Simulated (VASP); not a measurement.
A run of VASP 6.6.1 is set up as follows.

The input INCAR:

```
SYSTEM = AcSb
ALGO = Normal
EDIFF = 1E-6
ENCUT = 500
GGA = PE
GGA_COMPAT = .FALSE.
ISIF = 2
ISMEAR = 0
LASPH = .TRUE.
LCHARG = .TRUE.
LELF = .TRUE.
LMAXMIX = 6
LREAL = .FALSE.
LVHAR = .TRUE.
LWAVE = .FALSE.
NBANDS = 15
NELM = 200
PREC = Accurate
SIGMA = 0.05
```

Contents of KPOINTS:

```
k-points
0
G
  8 8 8
  0 0 0
```

The input POSCAR:

```
AcSb
1.0
    4.0317838388      0.0000000000      0.0000000000
    0.0000000000      4.0317838388      0.0000000000
    0.0000000000      0.0000000000      4.0317838388
Ac Sb
1 1
Direct
    0.0000000000      0.0000000000      0.0000000000
    0.5000000000      0.5000000000      0.5000000000
```

Potentials or basis: VASP PAW PBE potentials, release 64 (Ac, Sb).

Run with:

```sh
$ cat potpaw_PBE.64/Ac/POTCAR potpaw_PBE.64/Sb/POTCAR > POTCAR
$ mpirun -np 1 vasp_std > vasp.out
```

Question: Predict the band gap on the k mesh.

Answer: Zero (bands 8 and 9 overlap by 0.57 eV).

Question: What does it give for the pressure?

Answer: 2.7 GPa.

Caveat: spin-orbit coupling is left out, which moves the levels of the heavy elements.

Cost: the PBE single point behind this (2 atoms in its input) took 17 s on one MPI rank of Intel Xeon Platinum 8559C (Emerald Rapids). The host was shared with other jobs.
